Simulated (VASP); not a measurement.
# VCrC2 (R-3m) in VASP: notebook

Runs on VCrC2. Level: PBEsol. Tasks: single point.

Everything below comes from runs of VASP 6.6.1. Logs are shortened: lines on timing, memory, paths and dates and some standing lists are left out, and cuts for length are marked.

## Step 1: The cell of the first run

Symmetry: R-3m, No. 166, trigonal system. Conventional cell: a = 2.921 Å, b = 2.921 Å, c = 14.218 Å, α = 90.00°, β = 90.00°, γ = 120.00°. Within 2.7 Å of Cr (site symmetry -3m) lie 6 C at 2.05 Å. V (site symmetry -3m) has 6 C at 2.07 Å within 2.7 Å. Within 2.7 Å of C (site symmetry 3m) lie 3 Cr at 2.05 Å and 3 V at 2.07 Å.

## Step 2: Single point, PBEsol

INCAR

```
SYSTEM = VCrC2
PREC     = Accurate       ! precision mode
ENCUT    = 600            ! plane-wave cutoff, eV
EDIFF    = 1E-6           ! SCF threshold, eV
ISMEAR   = -1             ! smearing method
SIGMA    = 0.05           ! smearing width, eV
LREAL    = .FALSE.        ! projectors in reciprocal space
LASPH    = .TRUE.         ! aspherical terms in the spheres
NELM     = 120            ! most SCF steps
ALGO     = Normal         ! electronic algorithm
ISIF     = 2              ! what is computed and relaxed
LWAVE    = .FALSE.        ! write WAVECAR
LCHARG   = .TRUE.         ! write CHGCAR
GGA      = PS             ! functional
LELF     = .TRUE.         ! ELF
LVHAR    = .TRUE.       
NBANDS   = 24             ! bands
GGA_COMPAT= .FALSE.
```

KPOINTS

```
Automatic mesh
0
G
  11 11 11
  0 0 0
```

POSCAR

```
VCrC2
1.0
    1.4606320425      0.8432963029      4.7393853233
   -1.4606320425      0.8432963029      4.7393853233
    0.0000000000     -1.6865926058      4.7393853233
Cr V C
1 1 2
Direct
    0.5000000000      0.5000000000      0.5000000000
    0.0000000000      0.0000000000      0.0000000000
    0.2487590000      0.2487590000      0.2487590000
    0.7512410000      0.7512410000      0.7512410000
```

Potentials or basis: VASP PAW PBE potentials, release 64 (Cr_pv, V_sv, C).

Command:

```
$ cat potpaw_PBE.64/Cr_pv/POTCAR potpaw_PBE.64/V_sv/POTCAR potpaw_PBE.64/C/POTCAR > POTCAR
$ mpirun -np 1 vasp_std > vasp.out
```

OUTCAR:

```text
SYSTEM = VCrC2
   PREC = Accurate
   ENCUT = 600
   EDIFF = 1E-6
   ISMEAR = -1
   LREAL = .FALSE.
   LASPH = .TRUE.
   NELM = 120
   ISIF = 2
   GGA = PS

 ion  position               nearest neighbor table
   1  0.500  0.500  0.500-   3 2.05   4 2.05   3 2.05   3 2.05   4 2.05   4 2.05   2 2.91   2 2.91
                             2 2.91   2 2.91   2 2.91   2 2.91
   2  0.000  0.000  0.000-   4 2.07   3 2.07   4 2.07   4 2.07   3 2.07   3 2.07   1 2.91   1 2.91
                             1 2.91   1 2.91   1 2.91   1 2.91
   3  0.249  0.249  0.249-   1 2.05   1 2.05   1 2.05   2 2.07   2 2.07   2 2.07
   4  0.751  0.751  0.751-   1 2.05   1 2.05   1 2.05   2 2.07   2 2.07   2 2.07

  LATTYP: Found a trigonal (rhomboedric) cell.
 ALAT       =     5.0305434956
 COS(alpha) =     0.8313905832

  Lattice vectors:

 A1 = (   1.4606320425,   0.8432963029,   4.7393853233)
 A2 = (  -1.4606320425,   0.8432963029,   4.7393853233)
 A3 = (   0.0000000000,  -1.6865926058,   4.7393853233)

Analysis of symmetry for initial positions (statically):
=====================================================================
 Subroutine PRICEL returns:
 Original cell was already a primitive cell.

 Routine SETGRP: Setting up the symmetry group for a
 trigonal (rhombohedral) supercell.

 Subroutine GETGRP returns: Found 12 space group operations
 (whereof 12 operations were pure point group operations)
 out of a pool of 12 trial point group operations.

The static configuration has the point symmetry D_3d.

Analysis of symmetry for dynamics (positions and initial velocities):
=====================================================================
 Subroutine PRICEL returns:
 Original cell was already a primitive cell.

 Routine SETGRP: Setting up the symmetry group for a
 trigonal (rhombohedral) supercell.

 Subroutine GETGRP returns: Found 12 space group operations
 (whereof 12 operations were pure point group operations)
 out of a pool of 12 trial point group operations.

The dynamic configuration has the point symmetry D_3d.

 Subroutine INISYM returns: Found 12 space group operations
 (whereof 12 operations are pure point group operations),
 and found     1 'primitive' translations

----------------------------------------------------------------------------------------

                                     Primitive cell

  volume of cell :      35.0263

  direct lattice vectors                    reciprocal lattice vectors
     1.460632042  0.843296303  4.739385323     0.342317562  0.197637137  0.070332609
    -1.460632042  0.843296303  4.739385323    -0.342317562  0.197637137  0.070332609
     0.000000000 -1.686592606  4.739385323     0.000000000 -0.395274273  0.070332609

  length of vectors
     5.030543496  5.030543496  5.030543496     0.401482785  0.401482785  0.401482785

  position of ions in fractional coordinates (direct lattice)
     0.500000000  0.500000000  0.500000000
     0.000000000  0.000000000  0.000000000
     0.248759000  0.248759000  0.248759000
     0.751241000  0.751241000  0.751241000

  ion indices of the primitive-cell ions
   primitive index   ion index
                 1           1
                 2           2
                 3           3
                 4           4

----------------------------------------------------------------------------------------

 KPOINTS: Automatic mesh

Automatic generation of k-mesh.
 Grid dimensions read from file:
 generate k-points for:   11   11   11

 Generating k-lattice:

  Cartesian coordinates                     Fractional coordinates (reciprocal lattice)
     0.031119778  0.017967012  0.006393874     0.090909091  0.000000000  0.000000000
    -0.031119778  0.017967012  0.006393874     0.000000000  0.090909091  0.000000000
     0.000000000 -0.035934025  0.006393874     0.000000000  0.000000000  0.090909091

  Length of vectors
     0.036498435  0.036498435  0.036498435

  Shift w.r.t. Gamma in fractional coordinates (k-lattice)
     0.000000000  0.000000000  0.000000000

 Subroutine IBZKPT returns following result:
 ===========================================

 Found    146 irreducible k-points:

 Following reciprocal coordinates:
            Coordinates               Weight
  0.000000  0.000000  0.000000      1.000000
  0.090909  0.000000  0.000000      6.000000
  0.181818 -0.000000  0.000000      6.000000
  0.272727 -0.000000  0.000000      6.000000
  0.363636  0.000000  0.000000      6.000000
  0.454545 -0.000000  0.000000      6.000000
[... 16 lines left out ...]
 -0.272727  0.181818 -0.000000     12.000000
 -0.181818  0.181818  0.000000      6.000000
 [... further k-points ...]
   k-points           NKPTS =    146   k-points in BZ     NKDIM =    146   number of bands    NBANDS=     24
   number of dos      NEDOS =    301   number of ions     NIONS =      4
   total plane-waves  NPLWV =  64000
   dimension x,y,z NGX =    40 NGY =   40 NGZ =   40
   dimension x,y,z NGXF=    80 NGYF=   80 NGZF=   80
   ions per type =               1   1   2
   NGX,Y,Z   is equivalent  to a cutoff of  13.22, 13.22, 13.22 a.u.
   NGXF,Y,Z  is equivalent  to a cutoff of  26.44, 26.44, 26.44 a.u.
 SYSTEM =  VCrC2
   PREC   = accura    normal or accurate (medium, high low for compatibility)
   ISTART =      0    job   : 0-new  1-cont  2-samecut
   ICHARG =      2    charge: 1-file 2-atom 10-const
   ISPIN  =      1    spin polarized calculation?
   LNONCOLLINEAR =      F non collinear calculations
   LSORBIT =      F    spin-orbit coupling
   LASPH  =      T    aspherical Exc in radial PAW
   ENCUT  =  600.0 eV  44.10 Ry    6.64 a.u.  10.05 10.05 10.05*2*pi/ulx,y,z
   NELM   =    120;   NELMIN=  2; NELMDL= -5     # of ELM steps
   EDIFF  = 0.1E-05   stopping-criterion for ELM
   LREAL  =      F    real-space projection
   EDIFFG = 0.1E-04   stopping-criterion for IOM
   NSW    =      0    number of steps for IOM
   IBRION =     -1    ionic relax: 0-MD 1-quasi-New 2-CG
   NFREE  =      0    steps in history (QN), initial steepest desc. (CG)
   ISIF   =      2    stress and relaxation
   ISYM   =      2    0-nonsym 1-usesym 2-fastsym
   POTIM  = 0.5000    time-step for ionic-motion
   TEBEG  =    0.0;   TEEND  =   0.0 temperature during run
   PSTRESS=    0.0 pullay stress
   NELECT =      33.0000    total number of electrons
   NUPDOWN=      -1.0000    fix difference up-down
   EMIN   =  10.00;   EMAX   =-10.00  energy-range for DOS
   EFERMI =   0.00;   METHOD = LEGACY
   ISMEAR =    -1;   SIGMA  =   0.05  broadening in eV -4-tet -1-fermi 0-gaus
   EFERMI_NEDOS =   21; number of points for ismear=-14 and -15
   IALGO  =     38    algorithm
   IMIX   =      4    mixing-type and parameters
     AMIX     =   0.40;   BMIX     =  1.00
     AMIX_MAG =   1.60;   BMIX_MAG =  1.00
  volume/ion in A,a.u.               =       8.76        59.09
  Fermi-wavevector in a.u.,A,eV,Ry     =   1.604900  3.032822 35.044592  2.575705
  Thomas-Fermi vector in A             =   2.701332
   LORBIT       =      0    0 simple, 1 ext, 2 COOP (PROOUT), +10 PAW based schemes
   GGA     = PS    functional components
   LHFCALC =     F    Hartree Fock is set to
   AEXX    =    0.0000 exact exchange contribution
   IVDW    =     0    specifies the selected vdW correction
   LEPSILON=     F    determine dielectric tensor
   LRPA    =     F    only Hartree local field effects (RPA)
 non-spin polarized calculation
  energy-cutoff  :      600.00
  volume of cell :       35.03
 maximum number of plane-waves:      1185
   NGX = 21   NGY = 21   NGZ = 21

 number of electron      32.9999997 magnetization

 Free energy of the ion-electron system (eV)
  ---------------------------------------------------
  ext. energy  EPLUGINS =         0.00000000
  ---------------------------------------------------
  free energy    TOTEN  =       -39.97348817 eV

  energy without entropy =      -39.94525408  energy(sigma->0) =      -39.95937113

 E-fermi :  10.9961     XC(G=0): -13.7250

 val. band max:       10.9932682589   @ k =  -0.4545   0.2727   0.1818
 cond. band min:      10.9992783220   @ k =   0.4545   0.2727  -0.0000
 fundamental gap:      0.0060100631
 Fermi energy:        10.9961346440

 k-point     1 :       0.0000    0.0000    0.0000
  band No.  band energies     occupation
      1     -53.7344      2.00000
      2     -32.6804      2.00000
      3     -32.6027      2.00000
      4     -32.6027      2.00000
      5     -27.7842      2.00000
      6     -27.5164      2.00000
[... 16 lines left out ...]
     23      13.0974      0.00000
     24      17.5049      0.00000

 k-point     2 :       0.0909    0.0000    0.0000
  band No.  band energies     occupation
      1     -53.7306      2.00000
      2     -32.6771      2.00000
      3     -32.6198      2.00000
      4     -32.6067      2.00000
      5     -27.7798      2.00000
      6     -27.5452      2.00000
[... 16 lines left out ...]
     23      13.1442      0.00000
     24      17.1085      0.00000

 k-point     3 :       0.1818   -0.0000    0.0000
  band No.  band energies     occupation
      1     -53.7205      2.00000
      2     -32.6686      2.00000
      3     -32.6653      2.00000
      4     -32.6174      2.00000
      5     -27.7680      2.00000
      6     -27.6218      2.00000
[... 16 lines left out ...]
     23      14.6397      0.00000
     24      15.8946      0.00000

 k-point     4 :       0.2727   -0.0000    0.0000
  band No.  band energies     occupation
      1     -53.7072      2.00000
      2     -32.7250      2.00000
      3     -32.6567      2.00000
      4     -32.6314      2.00000
      5     -27.7528      2.00000
      6     -27.7207      2.00000
[... 16 lines left out ...]
     23      14.5884      0.00000
     24      16.0160      0.00000

 k-point     5 :       0.3636    0.0000    0.0000
  band No.  band energies     occupation
      1     -53.6950      2.00000
      2     -32.7792      2.00000
      3     -32.6461      2.00000
      4     -32.6442      2.00000
      5     -27.8113      2.00000
      6     -27.7379      2.00000
[... 16 lines left out ...]
     23      14.4422      0.00000
     24      15.7363      0.00000

 k-point     6 :       0.4545   -0.0000    0.0000
  band No.  band energies     occupation
      1     -53.6877      2.00000
      2     -32.8112      2.00000
      3     -32.6518      2.00000
      4     -32.6397      2.00000
      5     -27.8642      2.00000
      6     -27.7294      2.00000
[... 16 lines left out ...]
     23      15.2354      0.00000
     24      15.2381      0.00000
[... 379 lines left out ...]
 k-point    21 :      -0.4545    0.1818    0.0000
  band No.  band energies     occupation
      1     -53.6844      2.00000
      2     -32.7919      2.00000
      3     -32.6904      2.00000
      4     -32.6376      2.00000
      5     -27.8308      2.00000
      6     -27.7243      2.00000
[... 16 lines left out ...]
     23      14.8375      0.00000
     24      15.6126      0.00000

 k-point    22 :      -0.3636    0.1818   -0.0000
  band No.  band energies     occupation
      1     -53.6844      2.00000
      2     -32.7918      2.00000
      3     -32.6904      2.00000
      4     -32.6377      2.00000
      5     -27.8311      2.00000
      6     -27.7242      2.00000
[... 16 lines left out ...]
     23      14.4723      0.00000
     24      15.0436      0.00000

 k-point    23 :      -0.2727    0.1818   -0.0000
  band No.  band energies     occupation
      1     -53.6905      2.00000
      2     -32.7729      2.00000
      3     -32.6757      2.00000
      4     -32.6429      2.00000
      5     -27.8003      2.00000
      6     -27.7316      2.00000
[... 16 lines left out ...]
     23      14.2657      0.00000
     24      14.5038      0.00000

 k-point    24 :      -0.1818    0.1818    0.0000
  band No.  band energies     occupation
      1     -53.7008      2.00000
      2     -32.7397      2.00000
      3     -32.6531      2.00000
      4     -32.6510      2.00000
      5     -27.7453      2.00000
      6     -27.7441      2.00000
[... 16 lines left out ...]
     23      14.7076      0.00000
     24      14.9923      0.00000

 [... further k-points ...]
[... 5 lines left out ...]
  --------------------------------------------------------------------------------------
  -------------------------------------------------------------------------------------
  Total       -2.5612050     -2.5612050     -2.5876476      0.0000000     -0.0000000      0.0000000
  in kB     -117.1549463   -117.1549463   -118.3644868      0.0000000     -0.0000000      0.0000000
  external PRESSURE =    -117.5581265 kB  Pullay stress =       0.0000000 kB

 VOLUME and BASIS-vectors are now :
 -----------------------------------------------------------------------------
  energy-cutoff  :      600.00
  volume of cell :       35.03
      direct lattice vectors                 reciprocal lattice vectors
     1.460632042  0.843296303  4.739385323     0.342317562  0.197637137  0.070332609
    -1.460632042  0.843296303  4.739385323    -0.342317562  0.197637137  0.070332609
     0.000000000 -1.686592606  4.739385323     0.000000000 -0.395274273  0.070332609

 POSITION                                       TOTAL-FORCE (eV/Angst)
 -----------------------------------------------------------------------------------
      0.00000      0.00000      7.10908         0.000000     -0.000000      0.000000
      0.00000      0.00000      0.00000         0.000000      0.000000      0.000000
      0.00000      0.00000      3.53689         0.000000     -0.000000     -0.002427
      0.00000      0.00000     10.68126         0.000000      0.000000      0.002427
 -----------------------------------------------------------------------------------
    total drift:                                0.000000      0.000000      0.000000

  FREE ENERGIE OF THE ION-ELECTRON SYSTEM (eV)
  ---------------------------------------------------
  free  energy   TOTEN  =       -39.9734881730 eV

  energy  without entropy=      -39.9452540813  energy(sigma->0) =      -39.95937113
```

Run time: 5.4 min. Hardware: 1 thread of Oxide Virtual Turin-like, shared host; peak memory 0.32 GiB.

Results:

```yaml
Free_energy: -39.9735 eV
Pressure: -11.8 GPa
Band_gap_on_the_k_mesh: zero (an odd number of electrons rules out a gap without spin polarisation)
```

Forces in eV/Å, atoms in the order of the input:
```
Cr   0.000  0.000  0.000
V    0.000  0.000  0.000
C    0.000  0.000 -0.002
C    0.000  0.000  0.002
```

Caveat: the cell stands under tension; the PAW data sets were made with another functional, which shifts forces and pressure a little; an odd number of electrons without spin polarisation forces a metal; a magnetic or distorted state may lie lower; the run has no spin polarisation. Spin polarisation is off, so any magnetic state and its effect on volume and gap are missing.

(Continued in part 2 of 2.)
